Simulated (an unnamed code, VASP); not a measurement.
## Two plane-wave programs on Ba

INCAR

```
PREC     = Accurate       # precision mode
ENCUT    = 520            # plane-wave cutoff, eV
EDIFF    = 1E-6           # SCF threshold, eV
ISMEAR   = -1             # smearing method
SIGMA    = 0.05           # smearing width, eV
LREAL    = False          # projectors in reciprocal space
LASPH    = True           # aspherical terms in the spheres
NELM     = 100            # most SCF steps
ALGO     = Normal         # electronic algorithm
ISIF     = 2              # what is computed and relaxed
LWAVE    = False          # write WAVECAR
LCHARG   = True           # write CHGCAR
GGA      = PS             # functional
LELF     = True           # ELF
LVHAR    = True         
NBANDS   = 17             # bands
```

File KPOINTS:

```
Automatic mesh
0
Gamma
  9 9 9
```

The input POSCAR:

```
Ba
1.0
    0.0000000000      3.0895188088      3.0895188088
    3.0895188088      0.0000000000      3.0895188088
    3.0895188088      3.0895188088      0.0000000000
Ba
2
Direct
   -0.1250000000     -0.1250000000     -0.1250000000
    0.1250000000      0.1250000000      0.1250000000
```

Input for the unnamed code:

```yaml
crystal:
  lattice:
    - [0.0, 3.0895188088, 3.0895188088]
    - [3.0895188088, 0.0, 3.0895188088]
    - [3.0895188088, 3.0895188088, 0.0]
  atoms:
    - { symbol: Ba, position: [-0.125, -0.125, -0.125] }
    - { symbol: Ba, position: [0.125, 0.125, 0.125] }
kpoints:
  mp_grid: { grid: [9, 9, 9] }
scf:
  occupations: { method: fermi_dirac, width: 0.05 }
hamiltonian:
  xc: pbesol
  pseudopotentials: { kind: paw }
output:
  forces: true
  stress: true
  eigenvalues: true
  populations: true
```

Change from the starting cell: volume scaled by 0.58, PAW files.

Alike in both runs: task single point; functional PBEsol; k mesh 9 × 9 × 9; occupations fermi-dirac, width 0.05 eV; no spin polarisation.

|  | VASP | unnamed code |
| --- | --- | --- |
| version | VASP 6.6.1 | unnamed code |
| potentials or method | VASP PAW PBE potentials, release 64 (Ba_sv) | PAW with the unnamed code's default frozen-core files, scalar-relativistic |
| plane-wave cutoff (eV) | 520 | 420 |
| valence electrons in the cell | 20 | 20 |

|  | VASP | unnamed code | unnamed code less VASP |
| --- | --- | --- | --- |
| pressure (GPa) | 46.4 | 39.1 | -7.37 |

VASP's potentials were made for PBE, not for PBEsol. The pressures are high and differ by over a tenth, so treat them with care.

Neither program's run includes spin-orbit coupling.

Cost of the runs:

|  | unnamed code | VASP |
| --- | --- | --- |
| wall time | 2.5 s | not given |
| run on | 1 thread | 1 core |
| processor | Arm Neoverse V1 | Intel Xeon Platinum 8259CL (Skylake/Cascade Lake) |
| launch command | `dft run input.yaml --threads 1 --pin off --max-ram 2048MiB --backend cpu --events-out ev --progress --plain --runs-dir out` | `mpirun -np 1 vasp_std > vasp.out` |

Each time is that of a single run on a host shared with other jobs, which can slow it. A time includes anything else that the run computed. The unnamed code was a development build. These times show the scale of the cost.
